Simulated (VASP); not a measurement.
# TaNb2N3 (P6/mmm) in VASP: notebook

TaNb2N3 is run at these levels: PBE; tasks: single point, relaxation of cell and atoms.

Program: VASP 6.6.1. These are calculated values, not measurements. Logs are shortened: lines on timing, memory, paths and dates and some standing lists are left out, and cuts for length are marked.

## (1) The cell of the first run

The structure is hexagonal, space group P6/mmm (No. 191). The conventional cell has a = 5.442 Å, b = 5.442 Å, c = 2.861 Å, α = 90.00°, β = 90.00°, γ = 120.00°. Ta (site symmetry 6/mmm) has 2 Ta at 2.86 Å and 12 N at 3.07 Å and 6 Nb at 3.14 Å within 3.8 Å. Within 2.9 Å of Nb (site symmetry -6m2) lie 6 N at 2.12 Å and 2 Nb at 2.86 Å. N (site symmetry mmm) has 4 Nb at 2.12 Å and 6 N at 2.72 to 2.86 Å within 2.9 Å.

The cell was generated, and may not be a known phase.

## (2) Single point, PBE

The input, INCAR:

```
SYSTEM = TaNb2N3
PREC = Accurate
ENCUT = 520
EDIFF = 1E-7
ISMEAR = 0
SIGMA = 0.1
LREAL = .FALSE.
LASPH = .TRUE.
NELM = 100
ALGO = Normal
ISIF = 2
LWAVE = .FALSE.
LCHARG = .FALSE.
GGA = PE
NBANDS = 35
```

The input, KPOINTS:

```
regular mesh
0
G
  6 6 6
  0 0 0
```

The input, POSCAR:

```
TaNb2N3
1.0
    5.4420818310     -0.0000000031      0.0000000000
   -2.7210409129      4.7129811167      0.0000000000
    0.0000000000      0.0000000000      2.8606119732
Ta Nb N
1 2 3
Direct
    0.0000000000      0.0000000000      0.0000000000
    0.3333333333      0.6666666667      0.0000000000
    0.6666666667      0.3333333333      0.0000000000
    0.5000000000      0.0000000000      0.5000000000
    0.5000000000      0.5000000000      0.5000000000
    0.0000000000      0.5000000000      0.5000000000
```

Potentials or basis: VASP PAW PBE potentials, release 64 (Ta_pv, Nb_sv, N).

The run is started by

```
> cat potpaw_PBE.64/Ta_pv/POTCAR potpaw_PBE.64/Nb_sv/POTCAR potpaw_PBE.64/N/POTCAR > POTCAR
> mpirun -np 1 vasp_std > vasp.out
```

OUTCAR:

```text
SYSTEM = TaNb2N3
   PREC = Accurate
   ENCUT = 520
   EDIFF = 1E-7
   ISMEAR = 0
   LREAL = .FALSE.
   LASPH = .TRUE.
   NELM = 100
   ISIF = 2
   GGA = PE

 ion  position               nearest neighbor table
   1  0.000  0.000  0.000-   2 3.14   3 3.14   3 3.14   2 3.14   3 3.14   2 3.14
   2  0.333  0.667  0.000-   6 2.12   6 2.12   4 2.12   4 2.12   5 2.12   5 2.12   1 3.14   1 3.14
                             1 3.14
   3  0.667  0.333  0.000-   6 2.12   6 2.12   4 2.12   4 2.12   5 2.12   5 2.12   1 3.14   1 3.14
                             1 3.14
   4  0.500  0.000  0.500-   2 2.12   3 2.12   2 2.12   3 2.12
   5  0.500  0.500  0.500-   2 2.12   3 2.12   2 2.12   3 2.12
   6  0.000  0.500  0.500-   2 2.12   3 2.12   2 2.12   3 2.12

  LATTYP: Found a hexagonal cell.
 ALAT       =     5.4420818310
 C/A-ratio  =     0.5256466297

  Lattice vectors:

 A1 = (   5.4420818310,  -0.0000000031,   0.0000000000)
 A2 = (  -2.7210409129,   4.7129811167,   0.0000000000)
 A3 = (   0.0000000000,   0.0000000000,   2.8606119732)

Analysis of symmetry for initial positions (statically):
=====================================================================
 Subroutine PRICEL returns:
 Original cell was already a primitive cell.

 Routine SETGRP: Setting up the symmetry group for a
 hexagonal supercell.

 Subroutine GETGRP returns: Found 24 space group operations
 (whereof 24 operations were pure point group operations)
 out of a pool of 24 trial point group operations.

The static configuration has the point symmetry D_6h.

Analysis of symmetry for dynamics (positions and initial velocities):
=====================================================================
 Subroutine PRICEL returns:
 Original cell was already a primitive cell.

 Routine SETGRP: Setting up the symmetry group for a
 hexagonal supercell.

 Subroutine GETGRP returns: Found 24 space group operations
 (whereof 24 operations were pure point group operations)
 out of a pool of 24 trial point group operations.

The dynamic configuration has the point symmetry D_6h.

 Subroutine INISYM returns: Found 24 space group operations
 (whereof 24 operations are pure point group operations),
 and found     1 'primitive' translations

----------------------------------------------------------------------------------------

                                     Primitive cell

  volume of cell :      73.3702

  direct lattice vectors                    reciprocal lattice vectors
     5.442081831 -0.000000003  0.000000000     0.183753209  0.106089965  0.000000000
    -2.721040913  4.712981117  0.000000000     0.000000000  0.212179929  0.000000000
     0.000000000  0.000000000  2.860611973     0.000000000  0.000000000  0.349575549

  length of vectors
     5.442081831  5.442081831  2.860611973     0.212179929  0.212179929  0.349575549

  position of ions in fractional coordinates (direct lattice)
     0.000000000  0.000000000  0.000000000
     0.333333333  0.666666667  0.000000000
     0.666666667  0.333333333  0.000000000
     0.500000000  0.000000000  0.500000000
     0.500000000  0.500000000  0.500000000
     1.000000000  0.500000000  0.500000000

  ion indices of the primitive-cell ions
   primitive index   ion index
                 1           1
                 2           2
                 3           3
                 4           4
                 5           5
                 6           6

----------------------------------------------------------------------------------------

 KPOINTS: regular mesh

Automatic generation of k-mesh.
 Grid dimensions read from file:
 generate k-points for:    6    6    6

 Generating k-lattice:

  Cartesian coordinates                     Fractional coordinates (reciprocal lattice)
     0.030625535  0.017681661  0.000000000     0.166666667  0.000000000  0.000000000
     0.000000000  0.035363322  0.000000000     0.000000000  0.166666667  0.000000000
     0.000000000  0.000000000  0.058262591     0.000000000  0.000000000  0.166666667

  Length of vectors
     0.035363322  0.035363322  0.058262591

  Shift w.r.t. Gamma in fractional coordinates (k-lattice)
     0.000000000  0.000000000  0.000000000

 Subroutine IBZKPT returns following result:
 ===========================================

 Found     28 irreducible k-points:

 Following reciprocal coordinates:
            Coordinates               Weight
  0.000000  0.000000  0.000000      1.000000
  0.166667  0.000000  0.000000      6.000000
  0.333333 -0.000000  0.000000      6.000000
  0.500000 -0.000000  0.000000      3.000000
  0.166667  0.166667  0.000000      6.000000
  0.333333  0.166667  0.000000     12.000000
[... 16 lines left out ...]
  0.166667  0.000000  0.500000      6.000000
  0.333333 -0.000000  0.500000      6.000000
 [... further k-points ...]
   k-points           NKPTS =     28   k-points in BZ     NKDIM =     28   number of bands    NBANDS=     35
   number of dos      NEDOS =    301   number of ions     NIONS =      6
   total plane-waves  NPLWV =  38400
   dimension x,y,z NGX =    40 NGY =   40 NGZ =   24
   dimension x,y,z NGXF=    80 NGYF=   80 NGZF=   48
   ions per type =               1   2   3
   NGX,Y,Z   is equivalent  to a cutoff of  12.22, 12.22, 13.95 a.u.
   NGXF,Y,Z  is equivalent  to a cutoff of  24.44, 24.44, 27.90 a.u.
 SYSTEM =  TaNb2N3
   PREC   = accura    normal or accurate (medium, high low for compatibility)
   ISTART =      0    job   : 0-new  1-cont  2-samecut
   ICHARG =      2    charge: 1-file 2-atom 10-const
   ISPIN  =      1    spin polarized calculation?
   LNONCOLLINEAR =      F non collinear calculations
   LSORBIT =      F    spin-orbit coupling
   LASPH  =      T    aspherical Exc in radial PAW
   ENCUT  =  520.0 eV  38.22 Ry    6.18 a.u.  10.12 10.12  5.32*2*pi/ulx,y,z
   NELM   =    100;   NELMIN=  2; NELMDL= -5     # of ELM steps
   EDIFF  = 0.1E-06   stopping-criterion for ELM
   LREAL  =      F    real-space projection
   EDIFFG = 0.1E-05   stopping-criterion for IOM
   NSW    =      0    number of steps for IOM
   IBRION =     -1    ionic relax: 0-MD 1-quasi-New 2-CG
   NFREE  =      0    steps in history (QN), initial steepest desc. (CG)
   ISIF   =      2    stress and relaxation
   ISYM   =      2    0-nonsym 1-usesym 2-fastsym
   POTIM  = 0.5000    time-step for ionic-motion
   TEBEG  =    0.0;   TEEND  =   0.0 temperature during run
   PSTRESS=    0.0 pullay stress
   NELECT =      52.0000    total number of electrons
   NUPDOWN=      -1.0000    fix difference up-down
   EMIN   =  10.00;   EMAX   =-10.00  energy-range for DOS
   EFERMI =   0.00;   METHOD = LEGACY
   ISMEAR =     0;   SIGMA  =   0.10  broadening in eV -4-tet -1-fermi 0-gaus
   EFERMI_NEDOS =   21; number of points for ismear=-14 and -15
   IALGO  =     38    algorithm
   IMIX   =      4    mixing-type and parameters
     AMIX     =   0.40;   BMIX     =  1.00
     AMIX_MAG =   1.60;   BMIX_MAG =  1.00
  volume/ion in A,a.u.               =      12.23        82.52
  Fermi-wavevector in a.u.,A,eV,Ry     =   1.459607  2.758258 28.986581  2.130454
  Thomas-Fermi vector in A             =   2.576155
   LORBIT       =      0    0 simple, 1 ext, 2 COOP (PROOUT), +10 PAW based schemes
   GGA     = PE    functional components
   LHFCALC =     F    Hartree Fock is set to
   AEXX    =    0.0000 exact exchange contribution
   IVDW    =     0    specifies the selected vdW correction
   LEPSILON=     F    determine dielectric tensor
   LRPA    =     F    only Hartree local field effects (RPA)
 non-spin polarized calculation
 Gauss-broadening in eV      SIGMA  =   0.10
  energy-cutoff  :      520.00
  volume of cell :       73.37
 maximum number of plane-waves:      2003
   NGX = 21   NGY = 21   NGZ = 11

 number of electron      51.9999995 magnetization

 Free energy of the ion-electron system (eV)
  ---------------------------------------------------
  ext. energy  EPLUGINS =         0.00000000
  ---------------------------------------------------
  free energy    TOTEN  =       -58.57928388 eV

  energy without entropy =      -58.56242976  energy(sigma->0) =      -58.57085682

 E-fermi :   9.7801     XC(G=0): -12.5553

 val. band max:        9.7617698494   @ k =   0.3333  -0.0000   0.3333
 cond. band min:       9.8294698654   @ k =   0.1667   0.0000   0.1667
 fundamental gap:      0.0677000160
 Fermi energy:         9.7801176950

 k-point     1 :       0.0000    0.0000    0.0000
  band No.  band energies     occupation
      1     -46.3482      2.00000
      2     -46.2851      2.00000
      3     -25.2533      2.00000
      4     -25.2533      2.00000
      5     -24.7318      2.00000
      6     -22.7020      2.00000
[... 27 lines left out ...]
     34      13.0427      0.00000
     35      13.2142      0.00000

 k-point     2 :       0.1667    0.0000    0.0000
  band No.  band energies     occupation
      1     -46.3445      2.00000
      2     -46.2888      2.00000
      3     -25.2546      2.00000
      4     -25.2522      2.00000
      5     -24.7317      2.00000
      6     -22.7032      2.00000
[... 27 lines left out ...]
     34      12.9917      0.00000
     35      13.0933      0.00000

 k-point     3 :       0.3333   -0.0000    0.0000
  band No.  band energies     occupation
      1     -46.3350      2.00000
      2     -46.2985      2.00000
      3     -25.2572      2.00000
      4     -25.2492      2.00000
      5     -24.7316      2.00000
      6     -22.7056      2.00000
[... 27 lines left out ...]
     34      12.8275      0.00000
     35      13.2408      0.00000
[... 723 lines left out ...]
 k-point    23 :       0.1667    0.0000    0.5000
  band No.  band energies     occupation
      1     -46.2259      2.00000
      2     -46.1742      2.00000
      3     -25.4948      2.00000
      4     -25.1686      2.00000
      5     -25.1665      2.00000
      6     -23.1535      2.00000
[... 27 lines left out ...]
     34      13.7783      0.00000
     35      13.9200      0.00000

 k-point    24 :       0.3333   -0.0000    0.5000
  band No.  band energies     occupation
      1     -46.2170      2.00000
      2     -46.1832      2.00000
      3     -25.4942      2.00000
      4     -25.1704      2.00000
      5     -25.1637      2.00000
      6     -23.1234      2.00000
[... 27 lines left out ...]
     34      13.8132      0.00000
     35      13.8637      0.00000

 [... further k-points ...]

------------------------ aborting loop because EDIFF is reached ----------------------------------------

  FORCE on cell =-STRESS in cart. coord.  units (eV):
  Direction    XX          YY          ZZ          XY          YZ          ZX
  --------------------------------------------------------------------------------------
  -------------------------------------------------------------------------------------
  Total       -0.1645487     -0.1645487     -0.2157564      0.0000000      0.0000000      0.0000000
  in kB       -3.5932328     -3.5932328     -4.7114500      0.0000000      0.0000000      0.0000000
  external PRESSURE =      -3.9659719 kB  Pullay stress =       0.0000000 kB

 VOLUME and BASIS-vectors are now :
 -----------------------------------------------------------------------------
  energy-cutoff  :      520.00
  volume of cell :       73.37
      direct lattice vectors                 reciprocal lattice vectors
     5.442081831 -0.000000003  0.000000000     0.183753209  0.106089965  0.000000000
    -2.721040913  4.712981117  0.000000000     0.000000000  0.212179929  0.000000000
     0.000000000  0.000000000  2.860611973     0.000000000  0.000000000  0.349575549

 POSITION                                       TOTAL-FORCE (eV/Angst)
 -----------------------------------------------------------------------------------
      0.00000      0.00000      0.00000         0.000000      0.000000      0.000000
      0.00000      3.14199      0.00000         0.000000      0.000000      0.000000
      2.72104      1.57099      0.00000        -0.000000     -0.000000     -0.000000
      2.72104     -0.00000      1.43031         0.000000      0.000000      0.000000
      1.36052      2.35649      1.43031         0.000000      0.000000      0.000000
     -1.36052      2.35649      1.43031         0.000000      0.000000      0.000000
 -----------------------------------------------------------------------------------
    total drift:                                0.000000     -0.000000      0.000000

  FREE ENERGIE OF THE ION-ELECTRON SYSTEM (eV)
  ---------------------------------------------------
  free  energy   TOTEN  =       -58.5792838811 eV

  energy  without entropy=      -58.5624297587  energy(sigma->0) =      -58.57085682
```

Run time: 65 s. Hardware: 1 thread of Intel Xeon 6975P-C (Granite Rapids), shared host; peak memory 0.22 GiB.

Results:

| Quantity | Value |
| --- | --- |
| Free energy | -58.5793 eV |
| Pressure | -0.4 GPa |
| Band gap on the k mesh | zero (bands 26 and 27 overlap by 1.24 eV) |

Stress tensor (GPa, compression positive):
```
-0.36  0.00  0.00
 0.00 -0.36  0.00
 0.00  0.00 -0.47
```

Caveat: the k points lie up to 0.37 Å⁻¹ apart, too coarse for converged energies and pressures of a metal; spin-orbit coupling is left out, which moves the levels of the heavy elements.

## (3) Single point, PBE

This run uses another cell than the first one, of 12.35 Å³/atom.

The input, INCAR:

```
SYSTEM = TaNb2N3
PREC = Accurate
ENCUT = 520
EDIFF = 1E-7
ISMEAR = 0
SIGMA = 0.1
LREAL = .FALSE.
LASPH = .TRUE.
NELM = 60
ALGO = Normal
ISIF = 2
LWAVE = .FALSE.
LCHARG = .TRUE.
GGA = PE
LELF = .TRUE.
LVHAR = .TRUE.
NBANDS = 35
```

The input, KPOINTS:

```
Automatic mesh
0
G
  6 6 6
  0 0 0
```

The input, POSCAR:

```
TaNb2N3
1.0
    5.1478411300      0.0000000000      0.0000000000
   -2.5739205600      4.4581611900      0.0000000000
    0.0000000000      0.0000000000      3.2291002400
Ta Nb N
1 2 3
Direct
    0.0000000000      0.0000000000      0.0000000000
    0.3333333300      0.6666666700      0.0000000000
    0.6666666700      0.3333333300      0.0000000000
    0.5000000000      0.0000000000      0.5000000000
    0.5000000000      0.5000000000      0.5000000000
    0.0000000000      0.5000000000      0.5000000000
```

Potentials or basis: VASP PAW PBE potentials, release 64 (Ta_pv, Nb_sv, N).

The run is started by

```
> cat potpaw_PBE.64/Ta_pv/POTCAR potpaw_PBE.64/Nb_sv/POTCAR potpaw_PBE.64/N/POTCAR > POTCAR
> mpirun -np 1 vasp_std > vasp.out
```

It took 67 s on 1 thread of Intel Xeon 6975P-C (Granite Rapids), shared host; peak memory 0.23 GiB.

The run converged. Its results:

```yaml
Free_energy: -56.9044 eV
Pressure: -7.0 GPa
Band_gap_on_the_k_mesh: zero (bands 26 and 27 overlap by 0.65 eV)
```

Stress tensor (GPa, compression positive):
```
 11.72   0.00   0.00
  0.00  11.72   0.00
  0.00   0.00 -44.30
```

Levels at points of the mesh, in eV from the Fermi level:
```csv
k point,band 23,band 24,band 25,band 26,band 27,band 28,band 29,band 30
"(0.00, 0.00, 0.00)",-1.37,-1.37,-0.65,-0.53,-0.53,0.27,0.27,0.94
"(0.50, 0.00, 0.00)",-1.99,-1.51,-1.31,-0.79,1.40,1.45,1.60,1.64
"(0.00, 0.00, 0.50)",-1.12,-1.12,-0.45,-0.26,-0.01,-0.01,2.14,2.14
"(0.50, 0.00, 0.50)",-3.11,-1.43,-0.79,-0.09,0.31,0.35,1.04,1.69
```

Caveat: the stress differs along the axes, from -44 to 12 GPa; spin-orbit coupling is left out, which moves the levels of the heavy elements.

(Part 1 of 2 ends here.)

The gap in the log of VASP goes by the Fermi energy; the results here count the filled bands.